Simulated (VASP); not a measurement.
## Au: single point with PBEsol

Crystal: Au.

```
CELL_PARAMETERS angstrom
0.00000 2.12755 2.12755
2.12755 0.00000 2.12755
2.12755 2.12755 0.00000
ATOMIC_POSITIONS crystal
Au 0.00000 0.00000 0.00000
```

```
Program                : VASP 6.6.1
Task                   : single point
Functional             : PBEsol
Potentials or basis    : VASP PAW PBE potentials, release 64 (Au)
Cutoff                 : 500 eV
k mesh                 : 14 × 14 × 14
Occupations            : fermi-dirac, width 0.1 eV
Spin                   : no spin polarisation
Dipole correction      : no
Further INCAR settings : ALGO = Normal; EDIFF = 1e-06; NBANDS = 12
```

* Pressure: -15.2 GPa
* Band gap on the k mesh: zero (an odd number of electrons rules out a gap without spin polarisation)

Levels at points of the mesh, in eV from the Fermi level:
| k point | band 3 | band 4 | band 5 | band 6 | band 7 | band 8 | band 9 | band 10 |
| --- | --- | --- | --- | --- | --- | --- | --- | --- |
| (0.00, 0.00, 0.00) | -4.01 | -4.01 | -2.78 | -2.78 | 14.65 | 17.94 | 17.94 | 17.94 |
| (0.50, 0.00, 0.00) | -4.03 | -1.81 | -1.81 | -0.41 | 2.51 | 14.07 | 16.21 | 16.21 |
| (0.50, 0.50, 0.00) | -1.85 | -1.55 | -1.55 | 1.35 | 4.88 | 9.66 | 9.66 | 15.93 |

It took 23 s on 1 thread of Intel Xeon 8481C (shared host), peak memory 0.16 GiB.

Caveat: the cell stands under tension; the PAW data sets were made with another functional, which shifts forces and pressure a little; spin-orbit coupling is left out, which moves the levels of the heavy elements.
